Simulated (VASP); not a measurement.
# TeWSe in VASP: single point with PBEsol+D4

Aim: the single point of TeWSe with PBEsol+D4.

All numbers are computed with VASP 6.6.1; they aren't measurements. Logs are shortened: lines on timing, memory, paths and dates and some standing lists are left out, and cuts for length are marked.

**1. The cell of the first run**

The cell holds a slab with vacuum, 3 atoms: a = 3.382 Å, b = 3.382 Å, c = 25.020 Å, α = 90.00°, β = 90.00°, γ = 120.00°.

**2. Single point, PBEsol+D4**

INCAR reads:

```
ALGO = Normal
DIPOL = 0.5 0.5 0.636
EDIFF = 1E-6
ENCUT = 400
GGA = PS
GGA_COMPAT = F
IDIPOL = 3
ISIF = 2
ISMEAR = 0
IVDW = 13
LASPH = T
LCHARG = F
LDIPOL = T
LREAL = F
LWAVE = F
NBANDS = 20
NELM = 120
NELMDL = -8
PREC = Accurate
SIGMA = 0.04
```

KPOINTS reads:

```
k-points
0
Gamma
  12 12 1
```

POSCAR reads:

```
TeWSe
1.0
    3.3818115583      0.0000000000      0.0000000000
   -1.6909057792      2.9287347203      0.0000000000
    0.0000000000      0.0000000000     25.0200000000
Se W Te
1 1 1
Direct
    0.6666666667      0.3333333333      0.5677156247
    0.3333333333      0.6666666667      0.6321546383
    0.6666666667      0.3333333333      0.7067186785
```

Potentials or basis: VASP PAW PBE potentials, release 64 (Se, W_sv, Te).

Command:

```console
cat potpaw_PBE.64/Se/POTCAR potpaw_PBE.64/W_sv/POTCAR potpaw_PBE.64/Te/POTCAR > POTCAR
mpirun -np 1 vasp_std > vasp.out
```

OUTCAR:

```text
EDIFF = 1E-6
   ENCUT = 400
   GGA = PS
   ISIF = 2
   ISMEAR = 0
   IVDW = 13
   LASPH = T
   LREAL = F
   NELM = 120
   NELMDL = -8
   PREC = Accurate

 ion  position               nearest neighbor table
   1  0.667  0.333  0.568-   2 2.53   2 2.53   2 2.53
   2  0.333  0.667  0.632-   1 2.53   1 2.53   1 2.53   3 2.70   3 2.70   3 2.70
   3  0.667  0.333  0.707-   2 2.70   2 2.70   2 2.70

  LATTYP: Found a hexagonal cell.
 ALAT       =     3.3818115583
 C/A-ratio  =     7.3984015870

  Lattice vectors:

 A1 = (   3.3818115583,   0.0000000000,   0.0000000000)
 A2 = (  -1.6909057792,   2.9287347203,   0.0000000000)
 A3 = (   0.0000000000,   0.0000000000,  25.0200000000)

Analysis of symmetry for initial positions (statically):
=====================================================================
 Subroutine PRICEL returns:
 Original cell was already a primitive cell.

 Routine SETGRP: Setting up the symmetry group for a
 hexagonal supercell.

 Subroutine GETGRP returns: Found  6 space group operations
 (whereof  6 operations were pure point group operations)
 out of a pool of 24 trial point group operations.

The static configuration has the point symmetry C_3v.

Analysis of symmetry for dynamics (positions and initial velocities):
=====================================================================
 Subroutine PRICEL returns:
 Original cell was already a primitive cell.

 Routine SETGRP: Setting up the symmetry group for a
 hexagonal supercell.

 Subroutine GETGRP returns: Found  6 space group operations
 (whereof  6 operations were pure point group operations)
 out of a pool of 24 trial point group operations.

The dynamic configuration has the point symmetry C_3v.

 Subroutine INISYM returns: Found  6 space group operations
 (whereof  6 operations are pure point group operations),
 and found     1 'primitive' translations

----------------------------------------------------------------------------------------

                                     Primitive cell

  volume of cell :     247.8088

  direct lattice vectors                    reciprocal lattice vectors
     3.381811558  0.000000000  0.000000000     0.295699504  0.170722188  0.000000000
    -1.690905779  2.928734720  0.000000000     0.000000000  0.341444376  0.000000000
     0.000000000  0.000000000 25.020000000     0.000000000  0.000000000  0.039968026

  length of vectors
     3.381811558  3.381811558 25.020000000     0.341444376  0.341444376  0.039968026

  position of ions in fractional coordinates (direct lattice)
     0.666666667  0.333333333  0.567715625
     0.333333333  0.666666667  0.632154638
     0.666666667  0.333333333  0.706718679

  ion indices of the primitive-cell ions
   primitive index   ion index
                 1           1
                 2           2
                 3           3

----------------------------------------------------------------------------------------

 KPOINTS: k-points

Automatic generation of k-mesh.
 Grid dimensions read from file:
 generate k-points for:   12   12    1

 Generating k-lattice:

  Cartesian coordinates                     Fractional coordinates (reciprocal lattice)
     0.024641625  0.014226849  0.000000000     0.083333333  0.000000000  0.000000000
     0.000000000  0.028453698  0.000000000     0.000000000  0.083333333  0.000000000
     0.000000000  0.000000000  0.039968026     0.000000000  0.000000000  1.000000000

  Length of vectors
     0.028453698  0.028453698  0.039968026

  Shift w.r.t. Gamma in fractional coordinates (k-lattice)
     0.000000000  0.000000000  0.000000000

 Subroutine IBZKPT returns following result:
 ===========================================

 Found     19 irreducible k-points:

 Following reciprocal coordinates:
            Coordinates               Weight
  0.000000  0.000000  0.000000      1.000000
  0.083333  0.000000  0.000000      6.000000
  0.166667 -0.000000  0.000000      6.000000
  0.250000  0.000000  0.000000      6.000000
  0.333333  0.000000  0.000000      6.000000
  0.416667  0.000000  0.000000      6.000000
[... 11 lines left out ...]
  0.333333  0.250000  0.000000     12.000000
  0.333333  0.333333  0.000000      2.000000
   k-points           NKPTS =     19   k-points in BZ     NKDIM =     19   number of bands    NBANDS=     20
   number of dos      NEDOS =    301   number of ions     NIONS =      3
   total plane-waves  NPLWV =  96768
   dimension x,y,z NGX =    24 NGY =   24 NGZ =  168
   dimension x,y,z NGXF=    48 NGYF=   48 NGZF=  336
   ions per type =               1   1   1
   NGX,Y,Z   is equivalent  to a cutoff of  11.80, 11.80, 11.16 a.u.
   NGXF,Y,Z  is equivalent  to a cutoff of  23.60, 23.60, 22.33 a.u.
 SYSTEM =  unknown system
   PREC   = accura    normal or accurate (medium, high low for compatibility)
   ISTART =      0    job   : 0-new  1-cont  2-samecut
   ICHARG =      2    charge: 1-file 2-atom 10-const
   ISPIN  =      1    spin polarized calculation?
   LNONCOLLINEAR =      F non collinear calculations
   LSORBIT =      F    spin-orbit coupling
   LASPH  =      T    aspherical Exc in radial PAW
   ENCUT  =  400.0 eV  29.40 Ry    5.42 a.u.   5.51  5.51 40.80*2*pi/ulx,y,z
   NELM   =    120;   NELMIN=  2; NELMDL= -8     # of ELM steps
   EDIFF  = 0.1E-05   stopping-criterion for ELM
   LREAL  =      F    real-space projection
   EDIFFG = 0.1E-04   stopping-criterion for IOM
   NSW    =      0    number of steps for IOM
   IBRION =     -1    ionic relax: 0-MD 1-quasi-New 2-CG
   NFREE  =      0    steps in history (QN), initial steepest desc. (CG)
   ISIF   =      2    stress and relaxation
   ISYM   =      2    0-nonsym 1-usesym 2-fastsym
   POTIM  = 0.5000    time-step for ionic-motion
   TEBEG  =    0.0;   TEEND  =   0.0 temperature during run
   PSTRESS=    0.0 pullay stress
   NELECT =      26.0000    total number of electrons
   NUPDOWN=      -1.0000    fix difference up-down
   EMIN   =  10.00;   EMAX   =-10.00  energy-range for DOS
   EFERMI =   0.00;   METHOD = LEGACY
   ISMEAR =     0;   SIGMA  =   0.04  broadening in eV -4-tet -1-fermi 0-gaus
   EFERMI_NEDOS =   21; number of points for ismear=-14 and -15
   IALGO  =     38    algorithm
   IMIX   =      4    mixing-type and parameters
     AMIX     =   0.40;   BMIX     =  1.00
     AMIX_MAG =   1.60;   BMIX_MAG =  1.00
  volume/ion in A,a.u.               =      82.60       557.43
  Fermi-wavevector in a.u.,A,eV,Ry     =   0.772136  1.459125  8.111708  0.596194
  Thomas-Fermi vector in A             =   1.873703
   LORBIT       =      0    0 simple, 1 ext, 2 COOP (PROOUT), +10 PAW based schemes
   GGA     = PS    functional components
   LHFCALC =     F    Hartree Fock is set to
   AEXX    =    0.0000 exact exchange contribution
   IVDW    =    13    specifies the selected vdW correction
   LEPSILON=     F    determine dielectric tensor
   LRPA    =     F    only Hartree local field effects (RPA)
 non-spin polarized calculation
 Gauss-broadening in eV      SIGMA  =   0.04
  energy-cutoff  :      400.00
  volume of cell :      247.81
 maximum number of plane-waves:      4571
 NGX is ok and might be reduce to    24
   NGX = 11   NGY = 11   NGZ = 81

 dipolmoment           0.000000      0.000000      0.000001 electrons x Angstroem

 number of electron      26.0000006 magnetization

 dipolmoment           0.000000      0.000000     -0.036716 electrons x Angstroem

 Free energy of the ion-electron system (eV)
  ---------------------------------------------------
  ext. energy  EPLUGINS =         0.00000000
  ---------------------------------------------------
  free energy    TOTEN  =       -22.04796303 eV

  energy without entropy =      -22.04796303  energy(sigma->0) =      -22.04796303

 E-fermi :  -1.4091     XC(G=0):  -3.3365

 val. band max:       -1.7687912928   @ k =   0.3333   0.3333   0.0000
 cond. band min:      -0.2841715156   @ k =   0.3333   0.3333   0.0000
 fundamental gap:      1.4846197772
 Fermi energy:        -1.4090645533

 k-point     1 :       0.0000    0.0000    0.0000
  band No.  band energies     occupation
      1     -75.5819      2.00000
      2     -39.8405      2.00000
      3     -39.7250      2.00000
      4     -39.7250      2.00000
      5     -15.9477      2.00000
      6     -14.4378      2.00000
[... 12 lines left out ...]
     19       3.0635      0.00000
     20       3.2695      0.00000

 k-point     2 :       0.0833    0.0000    0.0000
  band No.  band energies     occupation
      1     -75.5815      2.00000
      2     -39.8382      2.00000
      3     -39.7368      2.00000
      4     -39.7278      2.00000
      5     -15.8532      2.00000
      6     -14.3622      2.00000
[... 12 lines left out ...]
     19       3.3006      0.00000
     20       3.3962      0.00000

 k-point     3 :       0.1667   -0.0000    0.0000
  band No.  band energies     occupation
      1     -75.5802      2.00000
      2     -39.8319      2.00000
      3     -39.7689      2.00000
      4     -39.7353      2.00000
      5     -15.5870      2.00000
      6     -14.1363      2.00000
[... 12 lines left out ...]
     19       3.7085      0.00000
     20       3.7644      0.00000

 k-point     4 :       0.2500    0.0000    0.0000
  band No.  band energies     occupation
      1     -75.5785      2.00000
      2     -39.8234      2.00000
      3     -39.8123      2.00000
      4     -39.7457      2.00000
      5     -15.2035      2.00000
      6     -13.7643      2.00000
[... 314 lines left out ...]
 k-point    18 :       0.3333    0.2500    0.0000
  band No.  band energies     occupation
      1     -75.5744      2.00000
      2     -39.8687      2.00000
      3     -39.8161      2.00000
      4     -39.8028      2.00000
      5     -14.2209      2.00000
      6     -12.2696      2.00000
[... 12 lines left out ...]
     19       4.7178      0.00000
     20       6.0349      0.00000

 k-point    19 :       0.3333    0.3333    0.0000
  band No.  band energies     occupation
      1     -75.5742      2.00000
      2     -39.8556      2.00000
      3     -39.8365      2.00000
      4     -39.8017      2.00000
      5     -14.1637      2.00000
      6     -12.1441      2.00000
[... 12 lines left out ...]
     19       4.1305      0.00000
     20       6.4450      0.00000

------------------------ aborting loop because EDIFF is reached ----------------------------------------

 vacuum level on the upper side and lower side of the slab       (xc-potential included)        -0.334         0.320

  DFT-D4 for vdW energy calculation

  Edisp (eV):   -0.63176

  FORCE on cell =-STRESS in cart. coord.  units (eV):
  Direction    XX          YY          ZZ          XY          YZ          ZX
  --------------------------------------------------------------------------------------
  -------------------------------------------------------------------------------------
  Total      -0.47855    -0.47855     0.21100     0.00000     0.00000     0.00000
  in kB      -3.09399    -3.09399     1.36419     0.00000     0.00000     0.00000
  external pressure =       -1.61 kB  Pullay stress =        0.00 kB

 VOLUME and BASIS-vectors are now :
 -----------------------------------------------------------------------------
  energy-cutoff  :      400.00
  volume of cell :      247.81
      direct lattice vectors                 reciprocal lattice vectors
     3.381811558  0.000000000  0.000000000     0.295699504  0.170722188  0.000000000
    -1.690905779  2.928734720  0.000000000     0.000000000  0.341444376  0.000000000
     0.000000000  0.000000000 25.020000000     0.000000000  0.000000000  0.039968026

 POSITION                                       TOTAL-FORCE (eV/Angst)
 -----------------------------------------------------------------------------------
      1.69091      0.97624     14.20424         0.000000      0.000000     -0.106371
     -0.00000      1.95249     15.81651        -0.000000      0.000000      0.076652
      1.69091      0.97624     17.68210        -0.000000     -0.000000      0.029719
 -----------------------------------------------------------------------------------
    total drift:                                0.000000     -0.000000      0.000555

  FREE ENERGIE OF THE ION-ELECTRON SYSTEM (eV)
  ---------------------------------------------------
  free  energy   TOTEN  =       -22.6797187895 eV

  energy  without entropy=      -22.6797187895  energy(sigma->0) =      -22.67971879

 vacuum level on the upper side and lower side of the slab         2.898         3.569
```

Wall time 84 s (1 thread of Intel Xeon 8481C, shared host); peak memory 0.34 GiB.

Results:

* Free energy: -22.6797 eV
* Largest force: 0.106 eV/Å
* Band gap on the k mesh: 1.48 eV
* Dispersion energy per atom: -0.211 eV

Forces in eV/Å, atoms in the order of the input:
```
Se   0.000  0.000 -0.106
W    0.000  0.000  0.077
Te   0.000  0.000  0.030
```

Levels at points of the mesh, in eV from the valence-band top:
| k point | band 11 | band 12 | band 13 | band 14 | band 15 | band 16 |
| --- | --- | --- | --- | --- | --- | --- |
| (0.00, 0.00, 0.00) | -0.79 | -0.79 | -0.24 | 3.03 | 3.03 | 3.86 |
| (0.50, 0.00, 0.00) | -1.96 | -0.91 | -0.49 | 2.26 | 2.38 | 3.32 |

Caveat: the PAW data sets were made with another functional, which shifts forces and pressure a little; spin-orbit coupling is left out, which moves the levels of the heavy elements.
